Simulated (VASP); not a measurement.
A run of VASP 6.6.1 is set up as follows.

File INCAR:

```
PREC     = Accurate       # precision mode
ENCUT    = 1340           # plane-wave cutoff, eV
EDIFF    = 1E-6           # SCF threshold, eV
ISMEAR   = 0              # smearing method
SIGMA    = 0.05           # smearing width, eV
LREAL    = False          # projectors in reciprocal space
LASPH    = True           # aspherical terms in the spheres
NELM     = 120            # most SCF steps
ALGO     = Normal         # electronic algorithm
ISIF     = 2              # what is computed and relaxed
LWAVE    = False          # write WAVECAR
LCHARG   = True           # write CHGCAR
GGA      = PE             # functional
LELF     = True           # ELF
LVHAR    = True         
NBANDS   = 28             # bands
GGA_COMPAT= False
```

File KPOINTS:

```
Automatic mesh
0
Gamma
  8 8 8
```

POSCAR

```
BaTiO3
1.0
    4.0458828112      0.0000000000      0.0000000000
    0.0000000000      4.0458828112      0.0000000000
    0.0000000000      0.0000000000      4.0458828112
Ba Ti O
1 1 3
Direct
    0.5000000000      0.5000000000      0.5000000000
    0.0000000000      0.0000000000      0.0000000000
    0.5000000000      0.0000000000      0.0000000000
    0.0000000000      0.5000000000      0.0000000000
    0.0000000000      0.0000000000      0.5000000000
```

Potentials or basis: VASP PAW PBE potentials, release 64 (Ba_sv, Ti_sv, O_h).

Launch:

```console
$ cat potpaw_PBE.64/Ba_sv/POTCAR potpaw_PBE.64/Ti_sv/POTCAR potpaw_PBE.64/O_h/POTCAR > POTCAR
$ mpirun -np 1 vasp_std > vasp.out
```

Question: What does it give for the pressure?

Answer: -1.7 GPa.

Question: Estimate the band gap on the k mesh.

Answer: 1.68 eV (least direct gap 1.86 eV).

Caveat: spin-orbit coupling is left out, which moves the levels of the heavy elements. A k mesh can miss the band edges.

Cost: the PBE single point behind this (5 atoms in its input) took 4.5 min (wall time) on one MPI rank of AMD EPYC 7R43 (Zen 3). The host was shared with other jobs, which can slow a run.
